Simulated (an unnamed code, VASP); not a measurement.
## Hf2ZrC3 in VASP and in the unnamed code

```xyz
6
Lattice="-1.6837 1.6837 7.1435 1.6837 -1.6837 7.1435 1.6837 1.6837 -7.1435" Properties=species:S:1:pos:R:3 pbc="T T T"
Zr    0.0000    0.0000    0.0000
Hf    0.0000    0.0000    9.5251
Hf    0.0000    0.0000    4.7618
C     0.0000    0.0000   11.9053
C     0.0000    0.0000    2.3816
C     0.0000    0.0000    7.1435
```

Alike in both runs: task relaxation of cell and atoms; functional PBE; k mesh 7 × 7 × 7; occupations gaussian, width 0.2 eV; no spin polarisation.

|  | VASP | unnamed code |
| --- | --- | --- |
| version | VASP 6.6.1 | unnamed code |
| potentials or method | VASP PAW PBE potentials, release 64 (Zr_sv, Hf_pv, C) | scalar-relativistic, plane waves, PAW |
| plane-wave cutoff (eV) | 600 | 420 |
| valence electrons in the cell | 44 | 76 |

|  | VASP | unnamed code | unnamed code less VASP |
| --- | --- | --- | --- |
| gap on the k mesh at the Fermi level, each at its own relaxed structure (eV) | none | none | - |
| relaxed volume (Å³/atom) | 12.69 | 12.74 | +0.048 |
| relaxed length of the cell vector where the two differ most in proportion (Å) | 7.374 | 7.387 | +0.0131 |

A gap of «none» marks a metal or a gap that the smearing closes. VASP's potentials hold 44 valence electrons a cell and the unnamed code's 76, so a difference there can come from the potentials and not from the codes.

The k mesh is coarse, so the values compare programs but aren't converged. Neither program's run includes spin-orbit coupling.

How long it took:

|  | VASP | unnamed code |
| --- | --- | --- |
| wall time | not given | 53 s |
| run on | 1 core | 1 thread |
| processor | Intel Xeon 8259CL | Arm Neoverse V1 |
| launch command | `mpirun -np 1 vasp_std > vasp.out` | `dft run input.yaml --threads 1 --pin off --max-ram 2560MiB --backend cpu --events-out ev --progress --plain --runs-dir out` |

Each time is that of a single run on a host shared with other jobs, which can slow it. The unnamed code's time covers its whole relaxation, of 5 steps. The unnamed code was a development build.
